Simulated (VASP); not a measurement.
# Re (P6_3/mmc) in VASP: a series of runs

Runs on Re. Level: PBE. Tasks: single point.

All numbers are computed with VASP 6.6.1; they aren't measurements. Logs are shortened: lines on timing, memory, paths and dates and some standing lists are left out, and cuts for length are marked.

## Step 1: The cell of the first run

Symmetry: P6_3/mmc, No. 194, hexagonal system. The conventional cell has a = 2.682 Å, b = 2.682 Å, c = 4.664 Å, α = 90.00°, β = 90.00°, γ = 120.00°. Re (site symmetry -6m2) has 12 Re at 2.68 to 2.80 Å within 3.5 Å.

## Step 2: Single point, PBE

INCAR reads:

```
SYSTEM = Re
ALGO     = Fast           ! electronic algorithm
EDIFF    = 1E-6           ! SCF threshold, eV
ENCUT    = 520            ! plane-wave cutoff, eV
GGA      = PE             ! functional
ISIF     = 2              ! what is computed and relaxed
ISMEAR   = 0              ! smearing method
LASPH    = .True.         ! aspherical terms in the spheres
LCHARG   = .False.        ! write CHGCAR
LREAL    = .False.        ! projectors in reciprocal space
LWAVE    = .False.        ! write WAVECAR
NBANDS   = 14             ! bands
NELM     = 100            ! most SCF steps
PREC     = Accurate       ! precision mode
SIGMA    = 0.15           ! smearing width, eV
```

KPOINTS reads:

```
k-points
0
Gamma
  18 18 10
  0 0 0
```

POSCAR reads:

```
Re
1.0
    2.6823000000      0.0000000000      0.0000000000
   -1.3411500000      2.3229399406      0.0000000000
    0.0000000000      0.0000000000      4.6636000000
Re
2
Direct
    0.3333333333      0.6666666667      0.2500000000
    0.6666666667      0.3333333333      0.7500000000
```

Potentials or basis: VASP PAW PBE potentials, release 64 (Re).

On the command line:

```console
$ cat potpaw_PBE.64/Re/POTCAR > POTCAR
$ mpirun -np 1 vasp_std > vasp.out
```

OUTCAR:

```text
SYSTEM = Re
   EDIFF = 1E-6
   ENCUT = 520
   GGA = PE
   ISIF = 2
   ISMEAR = 0
   LASPH = .True.
   LREAL = .False.
   NELM = 100
   PREC = Accurate

 ion  position               nearest neighbor table
   1  0.333  0.667  0.250-   2 2.80   2 2.80   2 2.80   2 2.80   2 2.80   2 2.80
   2  0.667  0.333  0.750-   1 2.80   1 2.80   1 2.80   1 2.80   1 2.80   1 2.80

  LATTYP: Found a hexagonal cell.
 ALAT       =     2.6823000000
 C/A-ratio  =     1.7386571226

  Lattice vectors:

 A1 = (   2.6823000000,   0.0000000000,   0.0000000000)
 A2 = (  -1.3411500000,   2.3229399406,   0.0000000000)
 A3 = (   0.0000000000,   0.0000000000,   4.6636000000)

Analysis of symmetry for initial positions (statically):
=====================================================================
 Subroutine PRICEL returns:
 Original cell was already a primitive cell.

 Routine SETGRP: Setting up the symmetry group for a
 hexagonal supercell.

 Subroutine GETGRP returns: Found 24 space group operations
 (whereof 12 operations were pure point group operations)
 out of a pool of 24 trial point group operations.

The static configuration has the point symmetry D_3d.
 The point group associated with its full space group is D_6h.

Analysis of symmetry for dynamics (positions and initial velocities):
=====================================================================
 Subroutine PRICEL returns:
 Original cell was already a primitive cell.

 Routine SETGRP: Setting up the symmetry group for a
 hexagonal supercell.

 Subroutine GETGRP returns: Found 24 space group operations
 (whereof 12 operations were pure point group operations)
 out of a pool of 24 trial point group operations.

The dynamic configuration has the point symmetry D_3d.
 The point group associated with its full space group is D_6h.

 Subroutine INISYM returns: Found 24 space group operations
 (whereof 12 operations are pure point group operations),
 and found     1 'primitive' translations

----------------------------------------------------------------------------------------

                                     Primitive cell

  volume of cell :      29.0581

  direct lattice vectors                    reciprocal lattice vectors
     2.682300000  0.000000000  0.000000000     0.372814376  0.215244480  0.000000000
    -1.341150000  2.322939941  0.000000000     0.000000000  0.430488960  0.000000000
     0.000000000  0.000000000  4.663600000     0.000000000  0.000000000  0.214426623

[... 94 lines left out ...]
   NELECT =      14.0000    total number of electrons
   NUPDOWN=      -1.0000    fix difference up-down
   EMIN   =  10.00;   EMAX   =-10.00  energy-range for DOS
   EFERMI =   0.00;   METHOD = LEGACY
   ISMEAR =     0;   SIGMA  =   0.15  broadening in eV -4-tet -1-fermi 0-gaus
   EFERMI_NEDOS =   21; number of points for ismear=-14 and -15
   IALGO  =     68    algorithm
   IMIX   =      4    mixing-type and parameters
     AMIX     =   0.40;   BMIX     =  1.00
     AMIX_MAG =   1.60;   BMIX_MAG =  1.00
  volume/ion in A,a.u.               =      14.53        98.05
  Fermi-wavevector in a.u.,A,eV,Ry     =   1.283400  2.425274 22.410361  1.647115
  Thomas-Fermi vector in A             =   2.415655
   LORBIT       =      0    0 simple, 1 ext, 2 COOP (PROOUT), +10 PAW based schemes
   GGA     = PE    functional components
   LHFCALC =     F    Hartree Fock is set to
   AEXX    =    0.0000 exact exchange contribution
   IVDW    =     0    specifies the selected vdW correction
   LEPSILON=     F    determine dielectric tensor
   LRPA    =     F    only Hartree local field effects (RPA)
 non-spin polarized calculation
 RMM-DIIS sequential band-by-band and
 Gauss-broadening in eV      SIGMA  =   0.15
  energy-cutoff  :      520.00
  volume of cell :       29.06
 maximum number of plane-waves:       825
 NGX is ok and might be reduce to    20

 number of electron      14.0000001 magnetization

 Free energy of the ion-electron system (eV)
  ---------------------------------------------------
  ext. energy  EPLUGINS =         0.00000000
  ---------------------------------------------------
  free energy    TOTEN  =       -24.66425084 eV

  energy without entropy =      -24.64493886  energy(sigma->0) =      -24.65459485

 E-fermi :   8.1766     XC(G=0): -13.7968

 val. band max:        8.1665011465   @ k =   0.2222   0.1667   0.5000
 cond. band min:       8.1880439828   @ k =   0.2778   0.0556   0.4000
 fundamental gap:      0.0215428363
 Fermi energy:         8.1766298656

 k-point     1 :       0.0000    0.0000    0.0000
  band No.  band energies     occupation
      1      -1.9040      2.00000
      2       1.1935      2.00000
      3       5.5520      2.00000
      4       6.5605      2.00000
      5       6.5605      2.00000
      6       7.2094      2.00000
      7       7.2094      2.00000
      8       7.8967      1.99168
      9       8.9373      0.00000
     10       8.9373      0.00000
     11      11.5322      0.00000
     12      11.5322      0.00000
     13      17.3236      0.00000
     14      22.6761      0.00000
[... 377 lines left out ...]
      1       2.4096      2.00000
      2       2.5485      2.00000
      3       2.7578      2.00000
      4       6.0062      2.00000
      5       6.0237      2.00000
      6       6.5253      2.00000
      7       7.0500      2.00000
      8      11.2037      0.00000
      9      11.6311      0.00000
     10      12.1772      0.00000
     11      14.3077      0.00000
     12      17.1397      0.00000
     13      18.3761      0.00000
     14      20.1016      0.00000

 [... further k-points ...]

------------------------ aborting loop because EDIFF is reached ----------------------------------------

  FORCE on cell =-STRESS in cart. coord.  units (eV):
  Direction    XX          YY          ZZ          XY          YZ          ZX
  --------------------------------------------------------------------------------------
  -------------------------------------------------------------------------------------
  Total        4.6562211      4.6562211     -2.2412091     -0.0000000      0.0000000      0.0000000
  in kB      256.7305497    256.7305497   -123.5737801     -0.0000000      0.0000000      0.0000000
  external PRESSURE =     129.9624398 kB  Pullay stress =       0.0000000 kB

 VOLUME and BASIS-vectors are now :
 -----------------------------------------------------------------------------
  energy-cutoff  :      520.00
  volume of cell :       29.06
      direct lattice vectors                 reciprocal lattice vectors
     2.682300000  0.000000000  0.000000000     0.372814376  0.215244480  0.000000000
    -1.341150000  2.322939941  0.000000000     0.000000000  0.430488960  0.000000000
     0.000000000  0.000000000  4.663600000     0.000000000  0.000000000  0.214426623

 POSITION                                       TOTAL-FORCE (eV/Angst)
 -----------------------------------------------------------------------------------
     -0.00000      1.54863      1.16590         0.000000     -0.000000      0.000000
      1.34115      0.77431      3.49770        -0.000000      0.000000      0.000000
 -----------------------------------------------------------------------------------
    total drift:                               -0.000000      0.000000     -0.000000

  FREE ENERGIE OF THE ION-ELECTRON SYSTEM (eV)
  ---------------------------------------------------
  free  energy   TOTEN  =       -24.6642508361 eV

  energy  without entropy=      -24.6449388619  energy(sigma->0) =      -24.65459485
```

Wall time 35 s (1 thread of Intel Xeon 6975P-C (Granite Rapids), shared host); peak memory 0.2 GiB.

What came out:

```
Free energy            : -24.6643 eV
Pressure               : 13.0 GPa
Band gap on the k mesh : zero (bands 7 and 8 overlap by 3.03 eV)
```

Caveat: the stress differs along the axes, from -12 to 26 GPa; spin-orbit coupling is left out, which moves the levels of the heavy elements.

## Step 3: Single point, PBE

This run uses another cell than the first one, of 14.57 Å³/atom.

INCAR reads:

```
  ALGO = Fast
  EDIFF = 1E-6
  ENCUT = 520
  GGA = PE
  ISIF = 2
  ISMEAR = 0
  LASPH = True
  LCHARG = True
  LELF = True
  LREAL = False
  LVHAR = True
  LWAVE = False
  NBANDS = 14
  NELM = 60
  PREC = Accurate
  SIGMA = 0.15
```

KPOINTS reads:

```
k-points
0
Gamma
  18 18 10
```

POSCAR reads:

```
Re
1.0
    2.6361000000      0.0000000000      0.0000000000
   -1.3180500000      2.2829295669      0.0000000000
    0.0000000000      0.0000000000      4.8430000000
Re
2
Direct
    0.3333333333      0.6666666667      0.2500000000
    0.6666666667      0.3333333333      0.7500000000
```

Potentials or basis: VASP PAW PBE potentials, release 64 (Re).

On the command line:

```console
$ cat potpaw_PBE.64/Re/POTCAR > POTCAR
$ mpirun -np 1 vasp_std > vasp.out
```

OUTCAR:

```text
EDIFF = 1E-6
   ENCUT = 520
   GGA = PE
   ISIF = 2
   ISMEAR = 0
   LASPH = True
   LREAL = False
   NELM = 60
   PREC = Accurate

 ion  position               nearest neighbor table
   1  0.333  0.667  0.250-   2 2.86   2 2.86   2 2.86   2 2.86   2 2.86   2 2.86
   2  0.667  0.333  0.750-   1 2.86   1 2.86   1 2.86   1 2.86   1 2.86   1 2.86

  LATTYP: Found a hexagonal cell.
 ALAT       =     2.6361000000
 C/A-ratio  =     1.8371837184

  Lattice vectors:

 A1 = (   2.6361000000,   0.0000000000,   0.0000000000)
 A2 = (  -1.3180500000,   2.2829295669,   0.0000000000)
 A3 = (   0.0000000000,   0.0000000000,   4.8430000000)

Analysis of symmetry for initial positions (statically):
=====================================================================
 Subroutine PRICEL returns:
 Original cell was already a primitive cell.

 Routine SETGRP: Setting up the symmetry group for a
 hexagonal supercell.

 Subroutine GETGRP returns: Found 24 space group operations
 (whereof 12 operations were pure point group operations)
 out of a pool of 24 trial point group operations.

[... 179 lines left out ...]
      5       6.6044      2.00000
      6       7.1168      2.00000
      7       7.1168      2.00000
      8       7.3346      2.00000
      9       9.4244      0.00000
     10       9.4244      0.00000
     11      11.5632      0.00000
     12      11.5632      0.00000
     13      16.4747      0.00000
     14      22.6759      0.00000
[... 377 lines left out ...]
      1       2.3657      2.00000
      2       2.5146      2.00000
      3       2.6982      2.00000
      4       5.7151      2.00000
      5       6.0850      2.00000
      6       6.8035      2.00000
      7       6.9276      2.00000
      8      11.1028      0.00000
      9      11.1806      0.00000
     10      12.2485      0.00000
     11      14.6616      0.00000
     12      17.2809      0.00000
     13      18.6609      0.00000
     14      19.5576      0.00000

 [... further k-points ...]

------------------------ aborting loop because EDIFF is reached ----------------------------------------

  FORCE on cell =-STRESS in cart. coord.  units (eV):
  Direction    XX          YY          ZZ          XY          YZ          ZX
  --------------------------------------------------------------------------------------
  -------------------------------------------------------------------------------------
  Total        6.9505227      6.9505227     -4.8211901      0.0000000     -0.0000000      0.0000000
  in kB      382.0842959    382.0842959   -265.0305753      0.0000000     -0.0000000      0.0000000
  external PRESSURE =     166.3793388 kB  Pullay stress =       0.0000000 kB

 VOLUME and BASIS-vectors are now :
 -----------------------------------------------------------------------------
  energy-cutoff  :      520.00
  volume of cell :       29.15
      direct lattice vectors                 reciprocal lattice vectors
     2.636100000  0.000000000  0.000000000     0.379348280  0.219016831  0.000000000
    -1.318050000  2.282929567  0.000000000     0.000000000  0.438033663  0.000000000
     0.000000000  0.000000000  4.843000000     0.000000000  0.000000000  0.206483585

 POSITION                                       TOTAL-FORCE (eV/Angst)
 -----------------------------------------------------------------------------------
     -0.00000      1.52195      1.21075        -0.000000      0.000000      0.000000
      1.31805      0.76098      3.63225         0.000000     -0.000000      0.000000
 -----------------------------------------------------------------------------------
    total drift:                               -0.000000     -0.000000     -0.000000

  FREE ENERGIE OF THE ION-ELECTRON SYSTEM (eV)
  ---------------------------------------------------
  free  energy   TOTEN  =       -24.3272507806 eV

  energy  without entropy=      -24.3032354329  energy(sigma->0) =      -24.31524311
```

OSZICAR:

```text
N       E                     dE             d eps       ncg     rms          rms(c)
DAV:   1     0.204492198444E+02    0.20449E+02   -0.67498E+03 12392   0.124E+03
DAV:   2    -0.246264865769E+02   -0.45076E+02   -0.39425E+02 10106   0.280E+02
DAV:   3    -0.256775041330E+02   -0.10510E+01   -0.10229E+01  9778   0.445E+01
DAV:   4    -0.256882596079E+02   -0.10755E-01   -0.10747E-01  9464   0.303E+00
DAV:   5    -0.256884610711E+02   -0.20146E-03   -0.20143E-03  9814   0.735E-01    0.442E+01
RMM:   6    -0.246424325680E+02    0.10460E+01   -0.16096E-01  6591   0.196E+01    0.180E+01
RMM:   7    -0.243347388802E+02    0.30769E+00   -0.21578E+00  9355   0.212E+01    0.111E+00
RMM:   8    -0.243308215768E+02    0.39173E-02   -0.66697E-02  9108   0.377E+00    0.850E-01
RMM:   9    -0.243279800486E+02    0.28415E-02   -0.11959E-02  9681   0.816E-01    0.146E-01
RMM:  10    -0.243271726209E+02    0.80743E-03   -0.57566E-04  7530   0.105E+00    0.976E-02
RMM:  11    -0.243272479248E+02   -0.75304E-04   -0.15470E-03  9718   0.320E-01    0.106E-02
RMM:  12    -0.243272510374E+02   -0.31126E-05   -0.91998E-05  9321   0.626E-02    0.584E-03
RMM:  13    -0.243272507806E+02    0.25674E-06   -0.37219E-06  6392   0.375E-02
   1 F= -.24327251E+02 E0= -.24315243E+02  d E =-.240153E-01
```

stdout:

```text
POSCAR found type information on POSCAR Re
 POSCAR found :  1 types and       2 ions
 scaLAPACK will be used
 LDA part: xc-table for (Slater+PW92), standard interpolation
 POSCAR, INCAR and KPOINTS ok, starting setup
 FFT: planning ... GRIDC
 FFT: planning ... GRID_SOFT
 FFT: planning ... GRID
 WAVECAR not read
 entering main loop
```

Wall time 36 s (1 thread of Intel Xeon 6975P-C (Granite Rapids), shared host); peak memory 0.2 GiB.

Results:

```
Free energy            : -24.3273 eV
Pressure               : 16.6 GPa
Band gap on the k mesh : zero (bands 7 and 8 overlap by 3.00 eV)
```

Stress tensor (GPa, compression positive):
```
 38.21   0.00   0.00
  0.00  38.21   0.00
  0.00   0.00 -26.50
```

Caveat: the stress differs along the axes, from -27 to 38 GPa; spin-orbit coupling is left out, which moves the levels of the heavy elements.

## Step 4: Single point, PBE

This run uses another cell than the first one, of 14.69 Å³/atom.

INCAR reads:

```
SYSTEM = Re
ALGO = Normal
EDIFF = 1E-6
ENCUT = 520
GGA = PE
ISIF = 2
ISMEAR = 0
LASPH = .TRUE.
LCHARG = .TRUE.
LELF = .TRUE.
LREAL = .FALSE.
LVHAR = .TRUE.
LWAVE = .FALSE.
NBANDS = 14
NELM = 100
PREC = Accurate
SIGMA = 0.15
```

KPOINTS reads:

```
k-points
0
G
  18 18 10
  0 0 0
```

POSCAR reads:

```
Re
1.0
    2.8673000000      0.0000000000      0.0000000000
   -1.4336500000      2.4831546403      0.0000000000
    0.0000000000      0.0000000000      4.1255000000
Re
2
Direct
    0.3333333333      0.6666666667      0.2500000000
    0.6666666667      0.3333333333      0.7500000000
```

On the command line:

```console
$ cat potpaw_PBE.64/Re/POTCAR > POTCAR
$ mpirun -np 1 vasp_std > vasp.out
```

Run time: 29 s. Hardware: 1 thread of Intel Xeon 6975P-C (Granite Rapids), shared host; peak memory 0.21 GiB.

The run converged. Its results:

| Property | Result |
| --- | --- |
| Free energy | -24.5252 eV |
| Pressure | 11.3 GPa |
| Band gap on the k mesh | zero (bands 7 and 8 overlap by 3.15 eV) |

Stress tensor (GPa, compression positive):
```
-2.81  0.00  0.00
 0.00 -2.81  0.00
 0.00  0.00 39.45
```

Levels at points of the mesh, in eV from the Fermi level:
```tsv
k point	band 3	band 4	band 5	band 6	band 7	band 8	band 9	band 10	band 11	band 12
(0.00, 0.00, 0.00)	-1.89	-1.89	-0.88	-0.88	-0.69	-0.69	-0.21	1.99	3.31	3.31
(0.50, 0.00, 0.00)	-5.05	-2.87	-2.23	-0.50	0.24	2.92	3.84	5.07	5.57	6.51
(0.00, 0.00, 0.50)	-2.37	-2.37	-2.37	-2.37	-1.70	-1.70	2.75	2.75	2.75	2.75
(0.50, 0.00, 0.50)	-3.65	-3.65	-0.16	-0.16	0.82	0.82	3.51	3.51	4.58	4.58
```

Caveat: the stress differs along the axes, from -3 to 39 GPa; spin-orbit coupling is left out, which moves the levels of the heavy elements.

(Part 1 of 2 ends here.)

The gap in the log of VASP goes by the Fermi energy; the results here count the filled bands.